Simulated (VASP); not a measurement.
A run of VASP 6.6.1 is set up as follows.

INCAR

```
PREC     = Accurate       # precision mode
ENCUT    = 500            # plane-wave cutoff, eV
EDIFF    = 1E-6           # SCF threshold, eV
ISMEAR   = -1             # smearing method
SIGMA    = 0.05           # smearing width, eV
LREAL    = Auto         
LASPH    = T              # aspherical terms in the spheres
NELM     = 120            # most SCF steps
ALGO     = Normal         # electronic algorithm
ISIF     = 2              # what is computed and relaxed
LWAVE    = F              # write WAVECAR
LCHARG   = F              # write CHGCAR
GGA      = PS             # functional
NBANDS   = 486            # bands
ISYM     = -1           
GGA_COMPAT= F            
KPAR     = 1
```

The input KPOINTS:

```
explicit points
1
Reciprocal
  0.25000000   0.25000000   0.25000000 1
```

The input POSCAR:

```
In3Ga5P8
1.0
   11.8443698484      0.0000000000      0.0000000000
    0.0000000000     13.6816916677      0.0000000000
    0.0000000000      0.0000000000     13.0047320528
Ga In P
30 18 48
Direct
    0.0012540000      0.1684430000      0.9988020000
    0.9988600000      0.1689420000      0.4995600000
    0.1690620000      0.4146280000      0.9996000000
    0.1639760000      0.4123490000      0.4989100000
    0.6656280000      0.1633070000      0.0001600000
    0.4954060000      0.4212120000      0.0011430000
    0.3337370000      0.6635310000      0.9974460000
    0.1678480000      0.9199170000      0.0006720000
    0.8377540000      0.4126660000      0.5015020000
    0.6609460000      0.6677170000      0.0030660000
    0.6668820000      0.6669790000      0.4975930000
    0.4998030000      0.9130670000      0.0007510000
    0.8357490000      0.9188980000      0.4945390000
    0.1639940000      0.0892470000      0.2469560000
    0.1678100000      0.0881080000      0.7527630000
    0.0039250000      0.3292850000      0.2521780000
    0.0077450000      0.3291160000      0.7463810000
    0.4999980000      0.0825010000      0.2447460000
    0.4962870000      0.0814350000      0.7563260000
    0.3297480000      0.3364460000      0.2473000000
    0.3303230000      0.3370470000      0.7519860000
    0.1687530000      0.5766990000      0.2472460000
    0.1711330000      0.5775150000      0.7529360000
    0.0026140000      0.8382570000      0.2509670000
    0.8370670000      0.0814860000      0.2493240000
    0.8361390000      0.0861840000      0.7490470000
    0.4970320000      0.5851390000      0.2442190000
    0.4955000000      0.5858780000      0.7551810000
    0.3314800000      0.8337380000      0.7596490000
    0.6663470000      0.8347850000      0.2512350000
    0.3345100000      0.1677160000      0.0001390000
    0.3331320000      0.1703410000      0.5015820000
    0.0031680000      0.6657970000      0.0031060000
    0.0014670000      0.6633730000      0.4983560000
    0.6702420000      0.1616970000      0.5004610000
    0.5004160000      0.4236620000      0.4997610000
    0.3319070000      0.6619860000      0.5045870000
    0.1643680000      0.9236390000      0.5010170000
    0.8356490000      0.4113830000      0.9980210000
    0.5015260000      0.9131430000      0.5002930000
    0.8315020000      0.9225710000      0.0041410000
    0.0046750000      0.8383830000      0.7490620000
    0.6663320000      0.3305250000      0.2475690000
    0.6624830000      0.3302760000      0.7527970000
    0.3306780000      0.8321260000      0.2417640000
    0.8326790000      0.5863750000      0.2534480000
    0.8318210000      0.5811310000      0.7470940000
    0.6646520000      0.8350020000      0.7485700000
    0.9988580000      0.1676670000      0.1835550000
    0.0028200000      0.1656130000      0.6842670000
    0.3338410000      0.1692190000      0.1947030000
    0.3350550000      0.1710880000      0.6983870000
    0.1639030000      0.4130940000      0.1836650000
    0.1681880000      0.4154340000      0.6836900000
    0.0115700000      0.6726040000      0.1971040000
    0.0127840000      0.6628530000      0.6919100000
    0.6691270000      0.1555470000      0.1833400000
    0.6634740000      0.1548750000      0.6938200000
    0.4917880000      0.4208830000      0.1843380000
    0.4897430000      0.4237370000      0.6937840000
    0.3303750000      0.6567620000      0.1801140000
    0.3312970000      0.6684010000      0.6996980000
    0.1588880000      0.9267070000      0.1834320000
    0.1798400000      0.9259490000      0.6940530000
    0.8456340000      0.4127360000      0.1907760000
    0.8432040000      0.4063880000      0.6841270000
    0.6577400000      0.6720870000      0.1849080000
    0.6548840000      0.6623480000      0.6794010000
    0.5074000000      0.9197750000      0.1833680000
    0.4873010000      0.9204960000      0.6942270000
    0.8340540000      0.9154850000      0.1975530000
    0.8344610000      0.9258780000      0.6782770000
    0.1575960000      0.0930450000      0.4292840000
    0.1592580000      0.0813510000      0.9352860000
    0.9998910000      0.3316540000      0.4367780000
    0.0121440000      0.3289840000      0.9299780000
    0.4993290000      0.0820640000      0.4257490000
    0.5069730000      0.0754300000      0.9378710000
    0.3269110000      0.3406790000      0.4296980000
    0.3337720000      0.3416780000      0.9348200000
    0.1671890000      0.5702570000      0.4293820000
    0.1742400000      0.5761460000      0.9352560000
    0.9943390000      0.8359570000      0.4328900000
    0.0069450000      0.8391210000      0.9416880000
    0.8441900000      0.0804880000      0.4318990000
    0.8341500000      0.0951080000      0.9328060000
    0.6745350000      0.3352270000      0.4417330000
    0.6533150000      0.3282880000      0.9473410000
    0.5077160000      0.5924620000      0.4257090000
    0.5004180000      0.5848330000      0.9383460000
    0.3287750000      0.8310730000      0.4340250000
    0.3316230000      0.8323160000      0.9436830000
    0.8245200000      0.5761260000      0.4470030000
    0.8224010000      0.5872510000      0.9414900000
    0.6772660000      0.8293730000      0.4347400000
    0.6601730000      0.8291400000      0.9424040000
```

Potentials or basis: VASP PAW PBE potentials, release 64 (Ga_d, In_d, P).

Command:

```console
$ cat potpaw_PBE.64/Ga_d/POTCAR potpaw_PBE.64/In_d/POTCAR potpaw_PBE.64/P/POTCAR > POTCAR
$ mpirun -np 4 vasp_std > vasp.out
```

Problem. Predict the largest force.

Solution. 0.012 eV/Å.

Problem. Estimate the band gap on the k mesh.

Solution. 1.63 eV.

Problem. Estimate the pressure.

Solution. 0.0 GPa.

Forces on the atoms (eV/Å):
```
Ga   0.001 -0.001 -0.002
Ga   0.000 -0.003 -0.005
Ga   0.001  0.001 -0.001
Ga  -0.001 -0.001 -0.005
Ga   0.000 -0.002 -0.002
Ga   0.001  0.000 -0.002
Ga   0.000 -0.004  0.000
Ga  -0.003  0.001 -0.002
Ga  -0.001 -0.001 -0.003
Ga   0.001  0.002  0.000
Ga   0.000 -0.002 -0.005
Ga   0.002  0.000 -0.002
Ga   0.003  0.002 -0.004
Ga  -0.002  0.000 -0.003
Ga   0.000 -0.003 -0.001
Ga  -0.005  0.001 -0.003
Ga  -0.003  0.000 -0.005
Ga  -0.001 -0.001  0.002
Ga   0.000 -0.005  0.000
Ga  -0.001  0.002  0.000
Ga   0.001  0.002 -0.002
Ga   0.001  0.001 -0.001
Ga  -0.002  0.001  0.001
Ga   0.000  0.003 -0.002
Ga  -0.001 -0.003 -0.001
Ga   0.000  0.000  0.001
Ga   0.002  0.000  0.000
Ga   0.001  0.000 -0.002
Ga  -0.001  0.006 -0.003
Ga  -0.002  0.001 -0.003
In   0.004  0.001  0.000
In  -0.001  0.002  0.002
In   0.003  0.006 -0.002
In  -0.001  0.001  0.000
In  -0.008  0.004 -0.001
In  -0.005 -0.001 -0.003
In   0.001  0.004  0.002
In   0.008  0.003 -0.002
In  -0.001  0.004 -0.005
In  -0.005  0.002 -0.002
In   0.004 -0.003  0.000
In   0.001 -0.007 -0.004
In  -0.004 -0.003  0.001
In  -0.003  0.002  0.006
In  -0.001  0.005 -0.001
In   0.001 -0.007 -0.006
In   0.000 -0.002 -0.001
In   0.000  0.000  0.001
P    0.002  0.006  0.003
P   -0.001  0.001  0.006
P    0.000 -0.001  0.000
P    0.000  0.003  0.008
P   -0.001 -0.005  0.003
P    0.000  0.002  0.007
P    0.004  0.005  0.006
P    0.008 -0.008  0.005
P    0.001 -0.001  0.004
P   -0.003 -0.005  0.003
P   -0.004 -0.001  0.000
P   -0.005 -0.003  0.009
P   -0.004  0.000 -0.003
P   -0.001 -0.003  0.004
P   -0.001  0.003  0.002
P    0.006 -0.001  0.008
P    0.003 -0.007  0.000
P    0.008 -0.002  0.005
P   -0.002 -0.001  0.003
P   -0.003  0.000 -0.007
P    0.009  0.002  0.002
P   -0.001  0.000 -0.003
P    0.004  0.000  0.005
P    0.002  0.003 -0.006
P   -0.007 -0.001 -0.008
P   -0.002  0.000 -0.001
P    0.002  0.003  0.002
P    0.005  0.001  0.001
P    0.002  0.004 -0.002
P    0.008  0.001  0.004
P   -0.006  0.001 -0.002
P   -0.001  0.002 -0.003
P    0.001 -0.002 -0.001
P    0.002  0.003  0.003
P   -0.007  0.002 -0.002
P    0.011  0.003  0.003
P    0.001 -0.004 -0.002
P   -0.002  0.004 -0.002
P   -0.001  0.002  0.005
P   -0.004 -0.004  0.004
P    0.005  0.001  0.000
P   -0.001  0.000 -0.003
P    0.001 -0.002  0.004
P   -0.001 -0.008 -0.002
P   -0.008  0.000  0.007
P   -0.005  0.007  0.002
P    0.007 -0.004 -0.001
P   -0.004 -0.005  0.004
```

Caveat: the PAW data sets were made with another functional, which shifts forces and pressure a little; spin-orbit coupling is left out, which moves the levels of the heavy elements; a shifted mesh leaves out Γ, where band edges can lie. A k mesh can miss the band edges.

The PBEsol single point behind this (96 atoms in its input) needed 13 min on 4 MPI ranks of Intel Xeon Platinum 8488C (Sapphire Rapids). The host was shared with other jobs, which can slow a run.
